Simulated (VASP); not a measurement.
# GaP (F-43m) in VASP: a series of runs, part 2 of 2

VASP 6.6.1.

## Step 4: Single point, PBE

INCAR reads:

```
PREC     = Accurate       # precision mode
ENCUT    = 500            # plane-wave cutoff, eV
EDIFF    = 1E-6           # SCF threshold, eV
ISMEAR   = 0              # smearing method
SIGMA    = 0.01           # smearing width, eV
LREAL    = F              # projectors in reciprocal space
LASPH    = T              # aspherical terms in the spheres
NELM     = 120            # most SCF steps
ALGO     = Normal         # electronic algorithm
ISIF     = 2              # what is computed and relaxed
LWAVE    = F              # write WAVECAR
LCHARG   = F              # write CHGCAR
GGA      = PE             # functional
NBANDS   = 16             # bands
GGA_COMPAT= F
```

KPOINTS reads:

```
Automatic mesh
0
Gamma
  8 8 8
```

POSCAR reads:

```
GaP
1.0
    0.0000000000      2.7254101930      2.7254101930
    2.7254101930      0.0000000000      2.7254101930
    2.7254101930      2.7254101930      0.0000000000
Ga P
1 1
Direct
    0.0000000000      0.0000000000      0.0000000000
    0.2500000000      0.2500000000      0.2500000000
```

Potentials or basis: VASP PAW PBE potentials, release 64 (Ga_d, P).

Launch:

```
cat potpaw_PBE.64/Ga_d/POTCAR potpaw_PBE.64/P/POTCAR > POTCAR
mpirun -np 1 vasp_std > vasp.out
```

OUTCAR:

```text
PREC = Accurate
   ENCUT = 500
   EDIFF = 1E-6
   ISMEAR = 0
   LREAL = F
   LASPH = T
   NELM = 120
   ISIF = 2
   GGA = PE

 ion  position               nearest neighbor table
   1  0.000  0.000  0.000-   2 2.36   2 2.36   2 2.36   2 2.36
   2  0.250  0.250  0.250-   1 2.36   1 2.36   1 2.36   1 2.36

  LATTYP: Found a face centered cubic cell.
 ALAT       =     5.4508203860

  Lattice vectors:

 A1 = (   0.0000000000,   2.7254101930,   2.7254101930)
 A2 = (   2.7254101930,   0.0000000000,   2.7254101930)
 A3 = (   2.7254101930,   2.7254101930,   0.0000000000)

Analysis of symmetry for initial positions (statically):
=====================================================================
 Subroutine PRICEL returns:
 Original cell was already a primitive cell.

 Routine SETGRP: Setting up the symmetry group for a
 face centered cubic supercell.

 Subroutine GETGRP returns: Found 24 space group operations
 (whereof 24 operations were pure point group operations)
 out of a pool of 48 trial point group operations.

The static configuration has the point symmetry T_d .

Analysis of symmetry for dynamics (positions and initial velocities):
=====================================================================
 Subroutine PRICEL returns:
 Original cell was already a primitive cell.

 Routine SETGRP: Setting up the symmetry group for a
 face centered cubic supercell.

 Subroutine GETGRP returns: Found 24 space group operations
 (whereof 24 operations were pure point group operations)
 out of a pool of 48 trial point group operations.

The dynamic configuration has the point symmetry T_d .

 Subroutine INISYM returns: Found 24 space group operations
 (whereof 24 operations are pure point group operations),
 and found     1 'primitive' translations

----------------------------------------------------------------------------------------

                                     Primitive cell

  volume of cell :      40.4879

  direct lattice vectors                    reciprocal lattice vectors
     0.000000000  2.725410193  2.725410193    -0.183458623  0.183458623  0.183458623
     2.725410193  0.000000000  2.725410193     0.183458623 -0.183458623  0.183458623
     2.725410193  2.725410193  0.000000000     0.183458623  0.183458623 -0.183458623

  length of vectors
     3.854312058  3.854312058  3.854312058     0.317759655  0.317759655  0.317759655

  position of ions in fractional coordinates (direct lattice)
     0.000000000  0.000000000  0.000000000
     0.250000000  0.250000000  0.250000000

  ion indices of the primitive-cell ions
   primitive index   ion index
                 1           1
                 2           2

----------------------------------------------------------------------------------------

 KPOINTS: Automatic mesh

Automatic generation of k-mesh.
 Grid dimensions read from file:
 generate k-points for:    8    8    8

 Generating k-lattice:

  Cartesian coordinates                     Fractional coordinates (reciprocal lattice)
    -0.022932328  0.022932328  0.022932328     0.125000000  0.000000000  0.000000000
     0.022932328 -0.022932328  0.022932328     0.000000000  0.125000000  0.000000000
     0.022932328  0.022932328 -0.022932328     0.000000000  0.000000000  0.125000000

  Length of vectors
     0.039719957  0.039719957  0.039719957

  Shift w.r.t. Gamma in fractional coordinates (k-lattice)
     0.000000000  0.000000000  0.000000000

 Subroutine IBZKPT returns following result:
 ===========================================

 Found     29 irreducible k-points:

 Following reciprocal coordinates:
            Coordinates               Weight
  0.000000  0.000000  0.000000      1.000000
  0.125000  0.000000  0.000000      8.000000
  0.250000  0.000000  0.000000      8.000000
  0.375000  0.000000  0.000000      8.000000
  0.500000  0.000000  0.000000      4.000000
  0.125000  0.125000  0.000000      6.000000
[... 16 lines left out ...]
  0.500000  0.250000  0.125000     48.000000
 -0.375000  0.250000  0.125000     24.000000
 [... further k-points ...]
   k-points           NKPTS =     29   k-points in BZ     NKDIM =     29   number of bands    NBANDS=     16
   number of dos      NEDOS =    301   number of ions     NIONS =      2
   total plane-waves  NPLWV =  21952
   dimension x,y,z NGX =    28 NGY =   28 NGZ =   28
   dimension x,y,z NGXF=    56 NGYF=   56 NGZF=   56
   ions per type =               1   1
   NGX,Y,Z   is equivalent  to a cutoff of  12.08, 12.08, 12.08 a.u.
   NGXF,Y,Z  is equivalent  to a cutoff of  24.15, 24.15, 24.15 a.u.
 SYSTEM =  unknown system
   PREC   = accura    normal or accurate (medium, high low for compatibility)
   ISTART =      0    job   : 0-new  1-cont  2-samecut
   ICHARG =      2    charge: 1-file 2-atom 10-const
   ISPIN  =      1    spin polarized calculation?
   LNONCOLLINEAR =      F non collinear calculations
   LSORBIT =      F    spin-orbit coupling
   LASPH  =      T    aspherical Exc in radial PAW
   ENCUT  =  500.0 eV  36.75 Ry    6.06 a.u.   7.03  7.03  7.03*2*pi/ulx,y,z
   NELM   =    120;   NELMIN=  2; NELMDL= -5     # of ELM steps
   EDIFF  = 0.1E-05   stopping-criterion for ELM
   LREAL  =      F    real-space projection
[... 7 lines left out ...]
   TEBEG  =    0.0;   TEEND  =   0.0 temperature during run
   PSTRESS=    0.0 pullay stress
   NELECT =      18.0000    total number of electrons
   NUPDOWN=      -1.0000    fix difference up-down
   EMIN   =  10.00;   EMAX   =-10.00  energy-range for DOS
   EFERMI =   0.00;   METHOD = LEGACY
   ISMEAR =     0;   SIGMA  =   0.01  broadening in eV -4-tet -1-fermi 0-gaus
   EFERMI_NEDOS =   21; number of points for ismear=-14 and -15
   IALGO  =     38    algorithm
   IMIX   =      4    mixing-type and parameters
     AMIX     =   0.40;   BMIX     =  1.00
     AMIX_MAG =   1.60;   BMIX_MAG =  1.00
  volume/ion in A,a.u.               =      20.24       136.61
  Fermi-wavevector in a.u.,A,eV,Ry     =   1.249464  2.361145 21.240880  1.561161
  Thomas-Fermi vector in A             =   2.383503
   LORBIT       =      0    0 simple, 1 ext, 2 COOP (PROOUT), +10 PAW based schemes
   GGA     = PE    functional components
   LHFCALC =     F    Hartree Fock is set to
   AEXX    =    0.0000 exact exchange contribution
   IVDW    =     0    specifies the selected vdW correction
   LEPSILON=     F    determine dielectric tensor
   LRPA    =     F    only Hartree local field effects (RPA)
 non-spin polarized calculation
 Gauss-broadening in eV      SIGMA  =   0.01
  energy-cutoff  :      500.00
  volume of cell :       40.49
 maximum number of plane-waves:      1056
   NGX = 13   NGY = 13   NGZ = 13

 number of electron      18.0000016 magnetization

 Free energy of the ion-electron system (eV)
  ---------------------------------------------------
  ext. energy  EPLUGINS =         0.00000000
  ---------------------------------------------------
  free energy    TOTEN  =        -9.11612146 eV

  energy without entropy =       -9.11612146  energy(sigma->0) =       -9.11612146

 E-fermi :   4.7727     XC(G=0):  -9.8322

 val. band max:        4.6505088651   @ k =   0.0000   0.0000   0.0000
 cond. band min:       6.2925452706   @ k =   0.3750   0.3750   0.0000
 fundamental gap:      1.6420364055
 Fermi energy:         4.7726953750

 k-point     1 :       0.0000    0.0000    0.0000
  band No.  band energies     occupation
      1      -9.9001      2.00000
      2      -9.9001      2.00000
      3      -9.9001      2.00000
      4      -9.8004      2.00000
      5      -9.8004      2.00000
      6      -7.8399      2.00000
[... 8 lines left out ...]
     15      14.4378      0.00000
     16      14.4378      0.00000

 k-point     2 :       0.1250    0.0000    0.0000
  band No.  band energies     occupation
      1      -9.9138      2.00000
      2      -9.8954      2.00000
      3      -9.8954      2.00000
      4      -9.8005      2.00000
      5      -9.8005      2.00000
      6      -7.6376      2.00000
[... 8 lines left out ...]
     15      13.8153      0.00000
     16      14.3518      0.00000
[... 387 lines left out ...]
      5      -9.7915      2.00000
      6      -5.8233      2.00000
[... 8 lines left out ...]
     15      16.1939      0.00000
     16      17.4844      0.00000

 k-point    24 :      -0.3750    0.2500    0.1250
  band No.  band energies     occupation
      1      -9.9881      2.00000
      2      -9.8692      2.00000
      3      -9.8571      2.00000
      4      -9.8055      2.00000
      5      -9.7931      2.00000
      6      -5.3688      2.00000
[... 8 lines left out ...]
     15      16.6549      0.00000
     16      17.1592      0.00000

 [... further k-points ...]
[... 5 lines left out ...]
  --------------------------------------------------------------------------------------
  -------------------------------------------------------------------------------------
  Total        0.6057549      0.6057549      0.6057549      0.0000000     -0.0000000      0.0000000
  in kB       23.9707641     23.9707641     23.9707641      0.0000000     -0.0000000      0.0000000
  external PRESSURE =      23.9707641 kB  Pullay stress =       0.0000000 kB

 VOLUME and BASIS-vectors are now :
 -----------------------------------------------------------------------------
  energy-cutoff  :      500.00
  volume of cell :       40.49
      direct lattice vectors                 reciprocal lattice vectors
     0.000000000  2.725410193  2.725410193    -0.183458623  0.183458623  0.183458623
     2.725410193  0.000000000  2.725410193     0.183458623 -0.183458623  0.183458623
     2.725410193  2.725410193  0.000000000     0.183458623  0.183458623 -0.183458623

 POSITION                                       TOTAL-FORCE (eV/Angst)
 -----------------------------------------------------------------------------------
      0.00000      0.00000      0.00000         0.000000      0.000000     -0.000000
      1.36271      1.36271      1.36271        -0.000000     -0.000000      0.000000
 -----------------------------------------------------------------------------------
    total drift:                                0.000001      0.000001      0.000001

  FREE ENERGIE OF THE ION-ELECTRON SYSTEM (eV)
  ---------------------------------------------------
  free  energy   TOTEN  =        -9.1161214626 eV

  energy  without entropy=       -9.1161214626  energy(sigma->0) =       -9.11612146
```

Run time: 37 s. Hardware: 1 thread of Intel Xeon 8259CL, shared host; peak memory 0.16 GiB.

Results:

* Free energy: -9.1161 eV
* Pressure: 2.4 GPa
* Band gap on the k mesh: 1.64 eV, indirect (least direct gap 1.82 eV)

## Step 5: Comparison with measurements

Step 2. Against the measured gap of GaP, 2.34 eV (indirect; 10 K; quoted in “Stacking defects in GaP nanowires: Electronic structure and optical properties”, 2018, arxiv:1810.01194), the calculated 1.65 eV is off by -0.69 eV. Spin-orbit coupling on Ga is left out. The value is that of PBE on a finite k mesh, which can miss the band edges, without temperature or zero-point motion. Semilocal functionals fall short of measured gaps as a rule.

Step 3. Measured gap of GaP: 2.34 eV (indirect; 10 K; quoted in “Stacking defects in GaP nanowires: Electronic structure and optical properties”, 2018, arxiv:1810.01194). This calculation gives 1.65 eV (-0.69 eV). Spin-orbit coupling on Ga is left out. The value is that of PBE on a finite k mesh, which can miss the band edges, without temperature or zero-point motion. Semilocal functionals fall short of measured gaps as a rule.

Step 4. A measured gap of GaP is 2.34 eV (indirect; 10 K; quoted in “Stacking defects in GaP nanowires: Electronic structure and optical properties”, 2018, arxiv:1810.01194); the calculated 1.64 eV misses it by -0.70 eV. Spin-orbit coupling on Ga is left out. The value is that of PBE on a finite k mesh, which can miss the band edges, without temperature or zero-point motion. Semilocal functionals fall short of measured gaps as a rule.
